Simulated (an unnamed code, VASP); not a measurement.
AlNi3 in VASP and in the unnamed code

```xyz
8
Lattice="0.0000 3.5651 3.5651 3.5651 0.0000 3.5651 3.5651 3.5651 0.0000" Properties=species:S:1:pos:R:3 pbc="T T T"
Al    0.0000    0.0000    0.0000
Al    3.5651    3.5651    3.5651
Ni    0.0000    1.7826    1.7826
Ni    1.7826    0.0000    1.7826
Ni    1.7826    1.7826    0.0000
Ni    3.5651    5.3477    5.3477
Ni    5.3477    3.5651    5.3477
Ni    5.3477    5.3477    3.5651
```

Alike in both runs: functional PBE; k mesh 10 × 10 × 10; occupations gaussian, width 0.1 eV; no spin polarisation.

The unnamed code relaxed the structure, and its values are those at the end. VASP's run is a single point on that final structure, the one shown.

```csv
,VASP,unnamed code
version,VASP 6.6.1,unnamed code
potentials or method,"VASP PAW PBE potentials, release 64 (Al, Ni)","scalar-relativistic, plane waves, PAW"
plane-wave cutoff (eV),600,420
valence electrons in the cell,66,114
```

```tsv
	VASP	unnamed code	unnamed code less VASP
gap on the k mesh at the Fermi level (eV)	none	none	-
pressure (GPa)	0.0	0.0	+0.01
```

A gap of «none» marks a metal or a gap that the smearing closes. VASP's potentials hold 66 valence electrons a cell and the unnamed code's 114, so a difference there can come from the potentials and not from the codes.

Run times:

- unnamed code: 196 s of wall time on 1 thread of an Arm Neoverse N1, started by `dft run input.yaml --threads 1 --pin off --max-ram 3072MiB --backend cpu --events-out ev --progress --plain --runs-dir out`.

Each time is that of a single run on a shared host, so it is rough. The unnamed code's time covers its whole relaxation, of 5 steps. The unnamed code was a development build.
